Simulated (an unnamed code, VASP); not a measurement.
Y4I in VASP and in the unnamed code

```
Y I
1.0
     5.66406    0.00000    0.00000
     0.00000    5.66406    0.00000
     0.00000    0.00000    5.66406
Y I
4 1
Direct
  0.00000 0.50000 0.50000
  0.50000 0.00000 0.50000
  0.50000 0.50000 0.00000
  0.00000 0.00000 0.00000
  0.50000 0.50000 0.50000
```

Alike in both runs: functional PBE; k mesh 8 × 8 × 8; occupations gaussian, width 0.1 eV; no spin polarisation.

The unnamed code relaxed the structure, and its values are those at the end. VASP's run is a single point on that final structure, the one shown.

|  | VASP | unnamed code |
| --- | --- | --- |
| version | VASP 6.6.1 | unnamed code |
| potentials or method | VASP PAW PBE potentials, release 64 (Y_sv, I) | scalar-relativistic, plane waves, PAW |
| plane-wave cutoff (eV) | 520 | 420 |
| valence electrons in the cell | 51 | 61 |

```tsv
	VASP	unnamed code	unnamed code less VASP
gap on the k mesh at the Fermi level (eV)	none	none	-
pressure (GPa)	-0.1	0.0	+0.04
```

A gap of «none» marks a metal or a gap that the smearing closes. The functional is the same, so the differences come from potentials, cutoffs and numerics. VASP's potentials hold 51 valence electrons a cell and the unnamed code's 61, so a difference there can come from the potentials and not from the codes.

Neither program's run includes spin-orbit coupling.

Run times:

- unnamed code: 97 s of wall time on 1 thread of an Intel Xeon at 2.5 GHz (Skylake/Cascade Lake), started by `dft run input.yaml --threads 1 --pin off --max-ram 2560MiB --backend cpu --events-out ev --progress --plain --runs-dir out`.

Each run was timed once on a host shared with other jobs, which can slow it. The unnamed code's time covers its whole relaxation, of 3 steps. The unnamed code was a development build. These times show the scale of the cost.
